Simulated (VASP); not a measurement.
# TiB2 (P6/mmm) in VASP: single point with PBE

Aim: the single point of TiB2 with PBE.

All numbers are computed with VASP 6.6.1; they aren't measurements. Logs are shortened: lines on timing, memory, paths and dates and some standing lists are left out, and cuts for length are marked.

## 1. The cell of the first run

Symmetry: P6/mmm, No. 191, hexagonal system. Conventional cell: a = 3.032 Å, b = 3.032 Å, c = 3.224 Å, α = 90.00°, β = 90.00°, γ = 120.00°. Within 3.1 Å of Ti (site symmetry 6/mmm) lie 12 B at 2.38 Å and 6 Ti at 3.03 Å. Within 2.4 Å of B (site symmetry -6m2) lie 3 B at 1.75 Å and 6 Ti at 2.38 Å.

## 2. Single point, PBE

Contents of INCAR:

```
ALGO = Normal ; EDIFF = 1E-6
ENCUT = 500 ; GGA = PE
GGA_COMPAT = F ; ISIF = 2
ISMEAR = 1 ; LASPH = T
LCHARG = F ; LREAL = Auto
LWAVE = F ; NBANDS = 132
NELM = 120 ; PREC = Accurate
SIGMA = 0.1
```

Contents of KPOINTS:

```
k-points
0
Gamma
  1 1 1
```

Contents of POSCAR:

```
TiB2
1.0
    6.0635047501      0.0000000578      0.0000000000
   -4.5476286377      7.8767236809      0.0000000000
    0.0000000000      0.0000000000      6.4483601540
Ti B
12 24
Direct
    0.0000000000      0.0000000000      0.0000000000
    0.0000000000      0.0000000000      0.5000000000
    0.0000000000      0.3333333333      0.0000000000
    0.0000000000      0.3333333333      0.5000000000
    0.0000000000      0.6666666667      0.0000000000
    0.0000000000      0.6666666667      0.5000000000
    0.5000000000      0.0000000000      0.0000000000
    0.5000000000      0.0000000000      0.5000000000
    0.5000000000      0.3333333333      0.0000000000
    0.5000000000      0.3333333333      0.5000000000
    0.5000000000      0.6666666667      0.0000000000
    0.5000000000      0.6666666667      0.5000000000
    0.1666666666      0.2222222222      0.2500000000
    0.3333333334      0.1111111111      0.2500000000
    0.1666666666      0.2222222222      0.7500000000
    0.3333333334      0.1111111111      0.7500000000
    0.1666666666      0.5555555556      0.2500000000
    0.3333333334      0.4444444444      0.2500000000
    0.1666666666      0.5555555556      0.7500000000
    0.3333333334      0.4444444444      0.7500000000
    0.1666666666      0.8888888889      0.2500000000
    0.3333333334      0.7777777778      0.2500000000
    0.1666666666      0.8888888889      0.7500000000
    0.3333333334      0.7777777778      0.7500000000
    0.6666666666      0.2222222222      0.2500000000
    0.8333333333      0.1111111111      0.2500000000
    0.6666666666      0.2222222222      0.7500000000
    0.8333333333      0.1111111111      0.7500000000
    0.6666666666      0.5555555556      0.2500000000
    0.8333333333      0.4444444444      0.2500000000
    0.6666666666      0.5555555556      0.7500000000
    0.8333333333      0.4444444444      0.7500000000
    0.6666666666      0.8888888889      0.2500000000
    0.8333333333      0.7777777778      0.2500000000
    0.6666666666      0.8888888889      0.7500000000
    0.8333333333      0.7777777778      0.7500000000
```

Potentials or basis: VASP PAW PBE potentials, release 64 (Ti_sv, B).

Command:

```bash
cat potpaw_PBE.64/Ti_sv/POTCAR potpaw_PBE.64/B/POTCAR > POTCAR
mpirun -np 1 vasp_gam > vasp.out
```

OUTCAR:

```text
EDIFF = 1E-6
   ENCUT = 500
   GGA = PE
   ISIF = 2
   ISMEAR = 1
   LASPH = T
   LREAL = Auto
   NELM = 120
   PREC = Accurate

 ion  position               nearest neighbor table
   1  0.000  0.000  0.000-  21 2.38  23 2.38  13 2.38  15 2.38  34 2.38  36 2.38  26 2.38  28 2.38
                            33 2.38  14 2.38  35 2.38  16 2.38
   2  0.000  0.000  0.500-  21 2.38  23 2.38  13 2.38  15 2.38  34 2.38  36 2.38  26 2.38  28 2.38
                            33 2.38  14 2.38  35 2.38  16 2.38
   3  0.000  0.333  0.000-  13 2.38  15 2.38  26 2.38  28 2.38  30 2.38  32 2.38  27 2.38  20 2.38
                            25 2.38  18 2.38  19 2.38  17 2.38
   4  0.000  0.333  0.500-  13 2.38  15 2.38  26 2.38  28 2.38  30 2.38  32 2.38  27 2.38  20 2.38
                            25 2.38  18 2.38  19 2.38  17 2.38
   5  0.000  0.667  0.000-  17 2.38  19 2.38  21 2.38  23 2.38  34 2.38  36 2.38  29 2.38  31 2.38
                            22 2.38  24 2.38  30 2.38  32 2.38
   6  0.000  0.667  0.500-  17 2.38  19 2.38  21 2.38  23 2.38  34 2.38  36 2.38  29 2.38  31 2.38
                            22 2.38  24 2.38  30 2.38  32 2.38
   7  0.500  0.000  0.000-  14 2.38  16 2.38  33 2.38  35 2.38  25 2.38  27 2.38  22 2.38  24 2.38
                            26 2.38  28 2.38  23 2.38  21 2.38
   8  0.500  0.000  0.500-  14 2.38  16 2.38  33 2.38  35 2.38  25 2.38  27 2.38  22 2.38  24 2.38
                            26 2.38  28 2.38  23 2.38  21 2.38
   9  0.500  0.333  0.000-  25 2.38  27 2.38  18 2.38  20 2.38  14 2.38  16 2.38  30 2.38  32 2.38
[... 41 lines left out ...]
  30  0.833  0.444  0.250-  25 1.75  17 1.75  29 1.75  10 2.38   9 2.38   4 2.38   3 2.38   6 2.38
                             5 2.38
  31  0.667  0.556  0.750-  20 1.75  36 1.75  32 1.75  12 2.38  11 2.38   6 2.38   5 2.38  10 2.38
                             9 2.38
  32  0.833  0.444  0.750-  27 1.75  19 1.75  31 1.75  10 2.38   9 2.38   4 2.38   3 2.38   6 2.38
                             5 2.38
  33  0.667  0.889  0.250-  22 1.75  26 1.75  34 1.75   8 2.38   7 2.38  12 2.38  11 2.38   2 2.38
                             1 2.38
  34  0.833  0.778  0.250-  29 1.75  21 1.75  33 1.75   2 2.38   1 2.38  12 2.38  11 2.38   6 2.38
                             5 2.38
  35  0.667  0.889  0.750-  24 1.75  28 1.75  36 1.75   8 2.38   7 2.38  12 2.38  11 2.38   2 2.38
                             1 2.38
  36  0.833  0.778  0.750-  31 1.75  23 1.75  35 1.75   2 2.38   1 2.38  12 2.38  11 2.38   6 2.38
                             5 2.38

  LATTYP: Found a simple monoclinic cell.
 ALAT       =     6.0635047501
 B/A-ratio  =     1.0634707846
 C/A-ratio  =     1.3228756555
 COS(beta)  =    -0.1889822365

  Lattice vectors:

 A1 = (   6.0635047501,   0.0000000578,   0.0000000000)
 A2 = (   0.0000000000,   0.0000000000,   6.4483601540)
 A3 = (  -1.5158761124,  -7.8767237387,   0.0000000000)

Analysis of symmetry for initial positions (statically):
=====================================================================
 Subroutine PRICEL returns following result:

  LATTYP: Found a hexagonal cell.
 ALAT       =     3.0317523751
 C/A-ratio  =     1.0634707846

  Lattice vectors:

 A1 = (   3.0317523751,   0.0000000289,   0.0000000000)
 A2 = (  -1.5158762124,   2.6255745600,   0.0000000000)
 A3 = (   0.0000000000,   0.0000000000,   3.2241800770)

  12 primitive cells build up your supercell.

 Routine SETGRP: Setting up the symmetry group for a
 simple monoclinic supercell.

 Subroutine GETGRP returns: Found  4 space group operations
 (whereof  4 operations were pure point group operations)
 out of a pool of  4 trial point group operations.

The static configuration has the point symmetry C_2h.

Analysis of symmetry for dynamics (positions and initial velocities):
=====================================================================
 Subroutine PRICEL returns following result:

  LATTYP: Found a hexagonal cell.
 ALAT       =     3.0317523751
 C/A-ratio  =     1.0634707846

  Lattice vectors:

 A1 = (   3.0317523751,   0.0000000289,   0.0000000000)
 A2 = (  -1.5158762124,   2.6255745600,   0.0000000000)
 A3 = (   0.0000000000,   0.0000000000,   3.2241800770)

  12 primitive cells build up your supercell.

 Routine SETGRP: Setting up the symmetry group for a
 simple monoclinic supercell.

 Subroutine GETGRP returns: Found  4 space group operations
 (whereof  4 operations were pure point group operations)
 out of a pool of  4 trial point group operations.

The dynamic configuration has the point symmetry C_2h.

 Subroutine INISYM returns: Found  4 space group operations
 (whereof  4 operations are pure point group operations),
 and found    12 'primitive' translations

----------------------------------------------------------------------------------------

                                     Primitive cell

  volume of cell :      25.6648

  direct lattice vectors                    reciprocal lattice vectors
     3.031752375  0.000000029  0.000000000     0.329842240  0.190434510  0.000000000
    -1.515876212  2.625574560  0.000000000    -0.000000004  0.380869014  0.000000000
     0.000000000  0.000000000  3.224180077     0.000000000  0.000000000  0.310156373

  length of vectors
     3.031752375  3.031752375  3.224180077     0.380869014  0.380869014  0.310156373

  position of ions in fractional coordinates (direct lattice)
     0.000000000  0.000000000  0.000000000
     0.333333333  0.666666667  0.500000000
     0.666666667  0.333333333  0.500000000

  ion indices of the primitive-cell ions
   primitive index   ion index
                 1           1
                 2          21
                 3          26

----------------------------------------------------------------------------------------

 KPOINTS: k-points

Automatic generation of k-mesh.
 Grid dimensions read from file:
 generate k-points for:    1    1    1

 Generating k-lattice:

  Cartesian coordinates                     Fractional coordinates (reciprocal lattice)
     0.164921120  0.095217255  0.000000000     1.000000000  0.000000000  0.000000000
    -0.000000001  0.126956338  0.000000000    -0.000000000  1.000000000  0.000000000
     0.000000000  0.000000000  0.155078187     0.000000000  0.000000000  1.000000000

  Length of vectors
     0.190434507  0.126956338  0.155078187

  Shift w.r.t. Gamma in fractional coordinates (k-lattice)
     0.000000000  0.000000000  0.000000000

 Subroutine IBZKPT returns following result:
 ===========================================

 Found      1 irreducible k-points:

 Following reciprocal coordinates:
            Coordinates               Weight
  0.000000  0.000000  0.000000      1.000000
   k-points           NKPTS =      1   k-points in BZ     NKDIM =      1   number of bands    NBANDS=    132
   number of dos      NEDOS =    301   number of ions     NIONS =     36
   total plane-waves  NPLWV = 161280
   dimension x,y,z NGX =    48 NGY =   70 NGZ =   48
   dimension x,y,z NGXF=    96 NGYF=  140 NGZF=   96
   ions per type =              12  24
   NGX,Y,Z   is equivalent  to a cutoff of  13.16, 12.79, 12.37 a.u.
   NGXF,Y,Z  is equivalent  to a cutoff of  26.32, 25.59, 24.75 a.u.
 SYSTEM =  unknown system
   PREC   = accura    normal or accurate (medium, high low for compatibility)
   ISTART =      0    job   : 0-new  1-cont  2-samecut
   ICHARG =      2    charge: 1-file 2-atom 10-const
   ISPIN  =      1    spin polarized calculation?
   LNONCOLLINEAR =      F non collinear calculations
   LSORBIT =      F    spin-orbit coupling
   LASPH  =      T    aspherical Exc in radial PAW
   ENCUT  =  500.0 eV  36.75 Ry    6.06 a.u.  11.06 16.58 11.76*2*pi/ulx,y,z
   NELM   =    120;   NELMIN=  2; NELMDL= -5     # of ELM steps
   EDIFF  = 0.1E-05   stopping-criterion for ELM
   LREAL  =      T    real-space projection
   EDIFFG = 0.1E-04   stopping-criterion for IOM
   NSW    =      0    number of steps for IOM
[... 5 lines left out ...]
   TEBEG  =    0.0;   TEEND  =   0.0 temperature during run
   PSTRESS=    0.0 pullay stress
   NELECT =     216.0000    total number of electrons
   NUPDOWN=      -1.0000    fix difference up-down
   EMIN   =  10.00;   EMAX   =-10.00  energy-range for DOS
   EFERMI =   0.00;   METHOD = LEGACY
   ISMEAR =     1;   SIGMA  =   0.10  broadening in eV -4-tet -1-fermi 0-gaus
   EFERMI_NEDOS =   21; number of points for ismear=-14 and -15
   IALGO  =     38    algorithm
   IMIX   =      4    mixing-type and parameters
     AMIX     =   0.40;   BMIX     =  1.00
     AMIX_MAG =   1.60;   BMIX_MAG =  1.00
  volume/ion in A,a.u.               =       8.55        57.73
  Fermi-wavevector in a.u.,A,eV,Ry     =   1.454521  2.748645 28.784896  2.115630
  Thomas-Fermi vector in A             =   2.571662
   LORBIT       =      0    0 simple, 1 ext, 2 COOP (PROOUT), +10 PAW based schemes
   GGA     = PE    functional components
   LHFCALC =     F    Hartree Fock is set to
   AEXX    =    0.0000 exact exchange contribution
   IVDW    =     0    specifies the selected vdW correction
   LEPSILON=     F    determine dielectric tensor
   LRPA    =     F    only Hartree local field effects (RPA)
 non-spin polarized calculation
 Methfessel and Paxton  Order N= 1 SIGMA  =   0.10
  energy-cutoff  :      500.00
  volume of cell :      307.98
 maximum number of plane-waves:      3907
 NGX is ok and might be reduce to    48

 number of electron     216.0000008 magnetization

 Free energy of the ion-electron system (eV)
  ---------------------------------------------------
  ext. energy  EPLUGINS =         0.00000000
  ---------------------------------------------------
  free energy    TOTEN  =      -286.85663874 eV

  energy without entropy =     -286.84612235  energy(sigma->0) =     -286.85313327

 E-fermi :   9.7497     XC(G=0): -12.7613

 val. band max:        9.7344274965   @ k =   0.0000   0.0000   0.0000
 cond. band min:       9.7618462415   @ k =   0.0000   0.0000   0.0000
 fundamental gap:      0.0274187451
 Fermi energy:         9.7496713312

 k-point     1 :       0.0000    0.0000    0.0000
  band No.  band energies     occupation
      1     -47.1915      2.00000
      2     -47.1771      2.00000
      3     -47.1514      2.00000
      4     -47.1514      2.00000
      5     -47.1380      2.00000
      6     -47.1379      2.00000
[... 112 lines left out ...]
    119      11.5892     -0.00000
    120      11.7108     -0.00000
 [bands above 120 left out]

------------------------ aborting loop because EDIFF is reached ----------------------------------------

  FORCE on cell =-STRESS in cart. coord.  units (eV):
  Direction    XX          YY          ZZ          XY          YZ          ZX
  --------------------------------------------------------------------------------------
  -------------------------------------------------------------------------------------
  Total        8.0191980     16.5008207     -8.1755371      1.7488012      0.0000000      0.0000000
  in kB       41.7179442     85.8415413    -42.5312608      9.0977164      0.0000000      0.0000000
  external PRESSURE =      28.3427416 kB  Pullay stress =       0.0000000 kB

 VOLUME and BASIS-vectors are now :
 -----------------------------------------------------------------------------
  energy-cutoff  :      500.00
  volume of cell :      307.98
      direct lattice vectors                 reciprocal lattice vectors
     6.063504750  0.000000058  0.000000000     0.164921120  0.095217255  0.000000000
    -4.547628638  7.876723681  0.000000000    -0.000000001  0.126956338  0.000000000
     0.000000000  0.000000000  6.448360154     0.000000000  0.000000000  0.155078187

 POSITION                                       TOTAL-FORCE (eV/Angst)
 -----------------------------------------------------------------------------------
      0.00000      0.00000      0.00000        -0.000000      0.000000      0.000000
      0.00000      0.00000      3.22418        -0.000000      0.000000      0.000000
     -1.51588      2.62557      0.00000        -0.000000      0.000000      0.000000
     -1.51588      2.62557      3.22418        -0.000000      0.000000     -0.000000
     -3.03175      5.25115      0.00000        -0.000000      0.000000      0.000000
     -3.03175      5.25115      3.22418        -0.000000      0.000000      0.000000
[... 28 lines left out ...]
     -0.00000      7.00153      4.83627        -0.241704     -0.013125      0.000000
      1.51588      6.12634      4.83627         0.241704      0.013125      0.000000
 -----------------------------------------------------------------------------------
    total drift:                                0.000000      0.000000      0.000000

  FREE ENERGIE OF THE ION-ELECTRON SYSTEM (eV)
  ---------------------------------------------------
  free  energy   TOTEN  =      -286.8566387356 eV

  energy  without entropy=     -286.8461223509  energy(sigma->0) =     -286.85313327
```

It took 1.7 min on 1 thread of Intel Xeon 8481C, shared host; peak memory 0.37 GiB.

What came out:

```yaml
Free_energy: -286.8566 eV
Pressure: 2.8 GPa
Largest_force: 0.242 eV/Å
```

Forces in eV/Å, atoms in the order of the input:
```
Ti   0.000  0.000  0.000
Ti   0.000  0.000  0.000
Ti   0.000  0.000  0.000
Ti   0.000  0.000  0.000
Ti   0.000  0.000  0.000
Ti   0.000  0.000  0.000
Ti   0.000  0.000  0.000
Ti   0.000  0.000  0.000
Ti   0.000  0.000  0.000
Ti   0.000  0.000  0.000
Ti   0.000  0.000  0.000
Ti   0.000  0.000  0.000
B   -0.242 -0.013  0.000
B    0.242  0.013  0.000
B   -0.242 -0.013  0.000
B    0.242  0.013  0.000
B   -0.242 -0.013  0.000
B    0.242  0.013  0.000
B   -0.242 -0.013  0.000
B    0.242  0.013  0.000
B   -0.242 -0.013  0.000
B    0.242  0.013  0.000
B   -0.242 -0.013  0.000
B    0.242  0.013  0.000
B   -0.242 -0.013  0.000
B    0.242  0.013  0.000
B   -0.242 -0.013  0.000
B    0.242  0.013  0.000
B   -0.242 -0.013  0.000
B    0.242  0.013  0.000
B   -0.242 -0.013  0.000
B    0.242  0.013  0.000
B   -0.242 -0.013  0.000
B    0.242  0.013  0.000
B   -0.242 -0.013  0.000
B    0.242  0.013  0.000
```

Levels at points of the mesh, in eV from the Fermi level:
```tsv
k point	band 105	band 106	band 107	band 108	band 109	band 110	band 111	band 112
(0.00, 0.00, 0.00)	-0.27	-0.11	-0.09	-0.02	0.01	0.14	0.14	0.46
```

Caveat: the k points lie up to 1.06 Å⁻¹ apart, too coarse for converged energies, forces and pressures.
